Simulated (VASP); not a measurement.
KBr:

```
K Br
1.0
     0.00000    3.43263    3.43263
     3.43263    0.00000    3.43263
     3.43263    3.43263    0.00000
K Br
1 1
Direct
  0.75000 0.75000 0.75000
  0.00000 0.00000 0.00000
```

The cell was generated, and may not be a known phase.

- Program: VASP 6.6.1
- Task: relaxation of cell and atoms
- Functional: PBE
- Potentials or basis: VASP PAW PBE potentials, release 64 (K_sv, Br)
- Cutoff: 500 eV
- k mesh: 4 × 4 × 4
- Occupations: gaussian, width 0.15 eV
- Spin: no spin polarisation

At the start: pressure 3.9 GPa; volume 40.45 Å³/atom.

Problem. Where does the relaxation end?

Solution. Over 4 steps the energy falls by 109.2 meV/atom and the volume is 51.38 Å³/atom (+27.0 %); space group F-43m (No. 216, to 0.1 Å) before and after.

The path:
```
step  energy change (eV)  largest force (eV/Å)  pressure (GPa)  volume (Å³)
   1              0.0000                0.0000            3.95        80.89
   2             -0.1844                0.0000            1.20        93.13
   3             -0.2159                0.0000            0.29       100.18
   4             -0.2185                0.0000            0.04       102.76
```

Final structure:
```
K Br
1.0
     0.00000    3.71756    3.71756
     3.71756    0.00000    3.71756
     3.71756    3.71756    0.00000
K Br
1 1
Cartesian
  5.5763 5.5763 5.5763
  0.0000 3.7176 3.7176
```

Caveat: the volume moved by over 15 % at a fixed basis, so the end points are rough.

The PBE cell relaxation behind this (2 atoms in its input) took 51 s of wall time on one MPI rank of Intel Xeon 6975P-C (Granite Rapids). Command: `mpirun -np 1 vasp_std > vasp.out`. The host was shared with other jobs, which can slow a run.
